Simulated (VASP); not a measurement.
# BaSr2Ti3O9 (P4/mmm) in VASP: single point with PBE

Aim: the single point of BaSr2Ti3O9 with PBE.

All numbers are computed with VASP 6.6.1; they aren't measurements. Logs are shortened: lines on timing, memory, paths and dates and some standing lists are left out, and cuts for length are marked.

**1. The cell of the first run**

Symmetry: P4/mmm, No. 123, tetragonal system. The conventional cell has a = 3.965 Å, b = 3.965 Å, c = 11.892 Å, α = 90.00°, β = 90.00°, γ = 90.00°. Ba (site symmetry 4/mmm) has 12 O at 2.80 to 2.86 Å and 8 Ti at 3.46 Å within 3.7 Å. Within 2.6 Å of Ti (site symmetry 4mm) lie 6 O at 1.95 to 2.03 Å. Ti (site symmetry 4/mmm) has 6 O at 1.96 to 1.98 Å within 2.6 Å. O (site symmetry 2mm) has 2 Ti at 1.98 Å within 2.6 Å. Within 2.9 Å of O (site symmetry 4/mmm) lie 2 Ti at 2.03 Å and 4 Ba at 2.80 Å and 8 O at 2.86 Å. O (site symmetry 4mm) has 2 Ti at 1.95 to 1.96 Å within 2.6 Å. Within 2.6 Å of O (site symmetry mmm) lie 2 Ti at 1.98 Å. Within 3.6 Å of Sr (site symmetry 4mm) lie 12 O at 2.77 to 2.80 Å and 8 Ti at 3.42 Å.

**2. Single point, PBE**

INCAR reads:

```
ALGO     = Normal         # electronic algorithm
EDIFF    = 1E-6           # SCF threshold, eV
ENCUT    = 600            # plane-wave cutoff, eV
GGA      = PE             # functional
GGA_COMPAT= F            
ISIF     = 2              # what is computed and relaxed
ISMEAR   = 0              # smearing method
LASPH    = T              # aspherical terms in the spheres
LCHARG   = F              # write CHGCAR
LREAL    = F              # projectors in reciprocal space
LWAVE    = F              # write WAVECAR
NBANDS   = 73             # bands
NELM     = 120            # most SCF steps
PREC     = Accurate       # precision mode
SIGMA    = 0.02           # smearing width, eV
```

KPOINTS reads:

```
k-points
0
Gamma
  8 8 4
```

POSCAR reads:

```
BaSr2Ti3O9
1.0
    3.9647718710      0.0000000000      0.0000000000
    0.0000000000      3.9647718710      0.0000000000
    0.0000000000      0.0000000000     11.8916255707
Ba Ti O Sr
1 3 9 2
Direct
    0.5000000000      0.5000000000      0.1666666667
    0.0000000000      0.0000000000     -0.0042831923
    0.0000000000      0.0000000000      0.3376165256
    0.0000000000      0.0000000000      0.6666666667
    0.5000000000      0.0000000000     -0.0062737506
    0.0000000000      0.5000000000     -0.0062737506
    0.0000000000      0.0000000000      0.1666666667
    0.5000000000      0.0000000000      0.3396070839
    0.0000000000      0.5000000000      0.3396070839
    0.0000000000      0.0000000000      0.5018696751
    0.5000000000      0.0000000000      0.6666666667
    0.0000000000      0.5000000000      0.6666666667
    0.0000000000      0.0000000000      0.8314636582
    0.5000000000      0.5000000000      0.5020454965
    0.5000000000      0.5000000000      0.8312878369
```

Potentials or basis: VASP PAW PBE potentials, release 64 (Ba_sv, Ti_sv, O, Sr_sv).

Launch:

```bash
$ cat potpaw_PBE.64/Ba_sv/POTCAR potpaw_PBE.64/Ti_sv/POTCAR potpaw_PBE.64/O/POTCAR potpaw_PBE.64/Sr_sv/POTCAR > POTCAR
$ mpirun -np 1 vasp_std > vasp.out
```

OUTCAR:

```text
EDIFF = 1E-6
   ENCUT = 600
   GGA = PE
   ISIF = 2
   ISMEAR = 0
   LASPH = T
   LREAL = F
   NELM = 120
   PREC = Accurate

 ion  position               nearest neighbor table
   1  0.500  0.500  0.167-   7 2.80   7 2.80   7 2.80   7 2.80   8 2.86   9 2.86   9 2.86   8 2.86
                             6 2.86   5 2.86   6 2.86   5 2.86   3 3.46   3 3.46   3 3.46   3 3.46
   2  0.000  0.000  0.996-  13 1.95   6 1.98   5 1.98   6 1.98   5 1.98   7 2.03  15 3.42  15 3.42
                            15 3.42  15 3.42   1 3.46   1 3.46   1 3.46   1 3.46
   3  0.000  0.000  0.338-  10 1.95   9 1.98   8 1.98   9 1.98   8 1.98   7 2.03  14 3.42  14 3.42
                            14 3.42  14 3.42   1 3.46   1 3.46   1 3.46   1 3.46
   4  0.000  0.000  0.667-  13 1.96  10 1.96  12 1.98  11 1.98  12 1.98  11 1.98  14 3.42  14 3.42
                            15 3.42  15 3.42  14 3.42  15 3.42  14 3.42  15 3.42
   5  0.500  0.000  0.994-   2 1.98   2 1.98  15 2.77  15 2.77   1 2.86   1 2.86
   6  0.000  0.500  0.994-   2 1.98   2 1.98  15 2.77  15 2.77   1 2.86   1 2.86
   7  0.000  0.000  0.167-   3 2.03   2 2.03   1 2.80   1 2.80   1 2.80   1 2.80
   8  0.500  0.000  0.340-   3 1.98   3 1.98  14 2.77  14 2.77   1 2.86   1 2.86
   9  0.000  0.500  0.340-   3 1.98   3 1.98  14 2.77  14 2.77   1 2.86   1 2.86
  10  0.000  0.000  0.502-   3 1.95   4 1.96  14 2.80  14 2.80  14 2.80  14 2.80
  11  0.500  0.000  0.667-   4 1.98   4 1.98  15 2.79  14 2.79  15 2.79  14 2.79
  12  0.000  0.500  0.667-   4 1.98   4 1.98  15 2.79  14 2.79  14 2.79  15 2.79
  13  0.000  0.000  0.831-   2 1.95   4 1.96  15 2.80  15 2.80  15 2.80  15 2.80
  14  0.500  0.500  0.502-   8 2.77   9 2.77   8 2.77   9 2.77  11 2.79  11 2.79  12 2.79  12 2.79
                            10 2.80  10 2.80  10 2.80  10 2.80   3 3.42   3 3.42   3 3.42   3 3.42
  15  0.500  0.500  0.831-   5 2.77   6 2.77   5 2.77   6 2.77  11 2.79  11 2.79  12 2.79  12 2.79
                            13 2.80  13 2.80  13 2.80  13 2.80   2 3.42   2 3.42   2 3.42   2 3.42

  LATTYP: Found a simple tetragonal cell.
 ALAT       =     3.9647718710
 C/A-ratio  =     2.9993215140

  Lattice vectors:

 A1 = (   3.9647718710,   0.0000000000,   0.0000000000)
 A2 = (   0.0000000000,   3.9647718710,   0.0000000000)
 A3 = (   0.0000000000,   0.0000000000,  11.8916255707)

Analysis of symmetry for initial positions (statically):
=====================================================================
 Subroutine PRICEL returns:
 Original cell was already a primitive cell.

 Routine SETGRP: Setting up the symmetry group for a
 simple tetragonal supercell.

 Subroutine GETGRP returns: Found 16 space group operations
 (whereof  8 operations were pure point group operations)
 out of a pool of 16 trial point group operations.

The static configuration has the point symmetry C_4v.
 The point group associated with its full space group is D_4h.

[... 162 lines left out ...]
  Thomas-Fermi vector in A             =   2.534011
   LORBIT       =      0    0 simple, 1 ext, 2 COOP (PROOUT), +10 PAW based schemes
   GGA     = PE    functional components
   LHFCALC =     F    Hartree Fock is set to
   AEXX    =    0.0000 exact exchange contribution
   IVDW    =     0    specifies the selected vdW correction
   LEPSILON=     F    determine dielectric tensor
   LRPA    =     F    only Hartree local field effects (RPA)
 non-spin polarized calculation
 Gauss-broadening in eV      SIGMA  =   0.02
  energy-cutoff  :      600.00
  volume of cell :      186.93
 maximum number of plane-waves:      6288
 NGX is ok and might be reduce to    32

 number of electron     119.9999945 magnetization

 Free energy of the ion-electron system (eV)
  ---------------------------------------------------
  ext. energy  EPLUGINS =         0.00000000
  ---------------------------------------------------
  free energy    TOTEN  =      -120.19000703 eV

  energy without entropy =     -120.19000703  energy(sigma->0) =     -120.19000703

 E-fermi :   4.0928     XC(G=0): -11.1610

 val. band max:        3.8911387511   @ k =   0.5000   0.5000   0.5000
 cond. band min:       5.6670944611   @ k =   0.0000   0.0000   0.0000
 fundamental gap:      1.7759557099
 Fermi energy:         4.0927574769

 k-point     1 :       0.0000    0.0000    0.0000
  band No.  band energies     occupation
      1     -52.7323      2.00000
      2     -52.7319      2.00000
      3     -52.6877      2.00000
      4     -29.0412      2.00000
      5     -29.0175      2.00000
      6     -28.9530      2.00000
[... 1789 lines left out ...]
     71       9.0772      0.00000
     72       9.3030      0.00000

 [... further k-points ...]

 [bands above 72 left out]

------------------------ aborting loop because EDIFF is reached ----------------------------------------

  FORCE on cell =-STRESS in cart. coord.  units (eV):
  Direction    XX          YY          ZZ          XY          YZ          ZX
  --------------------------------------------------------------------------------------
  -------------------------------------------------------------------------------------
  Total        0.9709157      0.9709157      0.9570835      0.0000000      0.0000000      0.0000000
  in kB        8.3217463      8.3217463      8.2031904      0.0000000      0.0000000      0.0000000
  external PRESSURE =       8.2822277 kB  Pullay stress =       0.0000000 kB

 VOLUME and BASIS-vectors are now :
 -----------------------------------------------------------------------------
  energy-cutoff  :      600.00
  volume of cell :      186.93
      direct lattice vectors                 reciprocal lattice vectors
     3.964771871  0.000000000  0.000000000     0.252221321  0.000000000  0.000000000
     0.000000000  3.964771871  0.000000000     0.000000000  0.252221321  0.000000000
     0.000000000  0.000000000 11.891625571     0.000000000  0.000000000  0.084092792

 POSITION                                       TOTAL-FORCE (eV/Angst)
 -----------------------------------------------------------------------------------
      1.98239      1.98239      1.98194        -0.000000     -0.000000     -0.000000
      0.00000      0.00000     11.84069        -0.000000      0.000000     -0.010601
      0.00000      0.00000      4.01481        -0.000000      0.000000      0.010601
      0.00000      0.00000      7.92775         0.000000     -0.000000     -0.000000
      1.98239      0.00000     11.81702        -0.000000      0.000000     -0.040345
      0.00000      1.98239     11.81702         0.000000      0.000000     -0.040345
      0.00000      0.00000      1.98194         0.000000      0.000000     -0.000000
      1.98239      0.00000      4.03848        -0.000000     -0.000000      0.040345
      0.00000      1.98239      4.03848        -0.000000     -0.000000      0.040345
      0.00000      0.00000      5.96805        -0.000000      0.000000     -0.002348
      1.98239      0.00000      7.92775        -0.000000      0.000000     -0.000000
      0.00000      1.98239      7.92775        -0.000000      0.000000     -0.000000
      0.00000      0.00000      9.88745        -0.000000      0.000000      0.002348
      1.98239      1.98239      5.97014        -0.000000     -0.000000      0.002744
      1.98239      1.98239      9.88536        -0.000000      0.000000     -0.002744
 -----------------------------------------------------------------------------------
    total drift:                                0.000000      0.000000      0.000006

  FREE ENERGIE OF THE ION-ELECTRON SYSTEM (eV)
  ---------------------------------------------------
  free  energy   TOTEN  =      -120.1900070346 eV

  energy  without entropy=     -120.1900070346  energy(sigma->0) =     -120.19000703
```

OSZICAR:

```text
N       E                     dE             d eps       ncg     rms          rms(c)
DAV:   1     0.167808849161E+04    0.16781E+04   -0.64883E+04  6570   0.199E+03
DAV:   2     0.157916067246E+03   -0.15202E+04   -0.14474E+04  6878   0.557E+02
DAV:   3    -0.132480376103E+03   -0.29040E+03   -0.28015E+03  8363   0.220E+02
DAV:   4    -0.151066131483E+03   -0.18586E+02   -0.18533E+02  9300   0.582E+01
DAV:   5    -0.152000594924E+03   -0.93446E+00   -0.93391E+00 10332   0.109E+01    0.429E+01
DAV:   6    -0.119850126767E+03    0.32150E+02   -0.18349E+02  9578   0.750E+01    0.237E+01
DAV:   7    -0.120492059209E+03   -0.64193E+00   -0.32284E+01  9023   0.256E+01    0.156E+01
DAV:   8    -0.121129599904E+03   -0.63754E+00   -0.93934E+00  8969   0.197E+01    0.900E+00
DAV:   9    -0.120186112080E+03    0.94349E+00   -0.40444E+00  8810   0.138E+01    0.172E+00
DAV:  10    -0.120223368066E+03   -0.37256E-01   -0.51603E-01  9083   0.383E+00    0.173E+00
DAV:  11    -0.120198115062E+03    0.25253E-01   -0.90381E-02  8829   0.194E+00    0.758E-01
DAV:  12    -0.120189891866E+03    0.82232E-02   -0.43259E-02  9554   0.116E+00    0.216E-01
DAV:  13    -0.120189914382E+03   -0.22516E-04   -0.47198E-03  8415   0.426E-01    0.997E-02
DAV:  14    -0.120190031620E+03   -0.11724E-03   -0.61780E-04  9226   0.117E-01    0.712E-02
DAV:  15    -0.120189998671E+03    0.32949E-04   -0.31034E-04  9512   0.876E-02    0.239E-02
DAV:  16    -0.120190006186E+03   -0.75156E-05   -0.41326E-05  8609   0.400E-02    0.148E-02
DAV:  17    -0.120190007035E+03   -0.84813E-06   -0.59106E-06  7442   0.119E-02
   1 F= -.12019001E+03 E0= -.12019001E+03  d E =-.419770E-48
```

It took 19 min on 1 thread of Oxide Virtual Turin-like, shared host; peak memory 0.71 GiB.

Results:

* Free energy: -120.1900 eV
* Pressure: 0.8 GPa
* Largest force: 0.040 eV/Å
* Band gap on the k mesh: 1.78 eV (least direct gap 2.07 eV)

Forces in eV/Å, atoms in the order of the input:
```
Ba   0.000  0.000  0.000
Ti   0.000  0.000 -0.011
Ti   0.000  0.000  0.011
Ti   0.000  0.000  0.000
O    0.000  0.000 -0.040
O    0.000  0.000 -0.040
O    0.000  0.000  0.000
O    0.000  0.000  0.040
O    0.000  0.000  0.040
O    0.000  0.000 -0.002
O    0.000  0.000  0.000
O    0.000  0.000  0.000
O    0.000  0.000  0.002
Sr   0.000  0.000  0.003
Sr   0.000  0.000 -0.003
```

Caveat: spin-orbit coupling is left out, which moves the levels of the heavy elements. Expect the measured gap to be larger: semilocal functionals such as PBE lack the derivative discontinuity.
